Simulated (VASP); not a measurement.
Wanted: the native input for a VASP 6.6.1 run.

| Property | Result |
| --- | --- |
| Task | single point |
| Functional | r2SCAN |
| Potentials or basis | VASP PAW PBE potentials, release 64 (Ir_sv_GW) |
| Cutoff | 620 eV |
| k mesh | 24 × 24 × 24 |
| Occupations | fermi-dirac, width 0.1 eV |
| Spin | no spin polarisation |
| Dipole correction | no |
| Further INCAR settings | ALGO = Normal; EDIFF = 1e-06; NBANDS = 14 |

The system is Ir.

```
Ir
1.0
     0.00000    1.92255    1.92255
     1.92255    0.00000    1.92255
     1.92255    1.92255    0.00000
Ir
1
Direct
  0.00000 0.00000 0.00000
```

These files were run (other wordings do the same):

POSCAR

```
Ir
1.0
    0.0000000000      1.9225500407      1.9225500407
    1.9225500407      0.0000000000      1.9225500407
    1.9225500407      1.9225500407      0.0000000000
Ir
1
Direct
    0.0000000000      0.0000000000      0.0000000000
```

INCAR.step1

```
SYSTEM = Ir
PREC = Accurate
ENCUT = 620
ISMEAR = -1
SIGMA = 0.1
LREAL = .FALSE.
LASPH = .TRUE.
NELM = 120
NBANDS = 14
GGA = PE
ALGO = Normal
EDIFF = 1E-5
LWAVE = .TRUE.
LCHARG = .FALSE.
GGA_COMPAT = .FALSE.
```

INCAR.step2

```
SYSTEM = Ir
PREC = Accurate
ENCUT = 620
EDIFF = 1E-6
ISMEAR = -1
SIGMA = 0.1
LREAL = .FALSE.
LASPH = .TRUE.
NELM = 120
ALGO = Normal
ISIF = 2
LWAVE = .FALSE.
LCHARG = .FALSE.
METAGGA = R2SCAN
LMIXTAU = .TRUE.
NBANDS = 14
ISTART = 1
GGA_COMPAT = .FALSE.
```

KPOINTS

```
regular mesh
0
G
  24 24 24
  0 0 0
```

Potentials or basis: VASP PAW PBE potentials, release 64 (Ir_sv_GW).

The run is started by

```bash
$ cat potpaw_PBE.64/Ir_sv_GW/POTCAR > POTCAR
$ cp INCAR.step1 INCAR
$ mpirun -np 1 vasp_std > vasp.out
$ cp INCAR.step2 INCAR
$ mpirun -np 1 vasp_std > vasp.out
```

Results of the run:

```json
{
 "Pressure": "-0.9 GPa",
 "Band gap on the k mesh": "zero (an odd number of electrons rules out a gap without spin polarisation)"
}
```

Caveat: the PAW data sets were made with another functional, which shifts forces and pressure a little; spin-orbit coupling is left out, which moves the levels of the heavy elements.

Wall time 6.6 min on 1 thread of AMD EPYC 7R13 Processor (Zen 3), with other jobs on the host, peak memory 0.21 GiB.
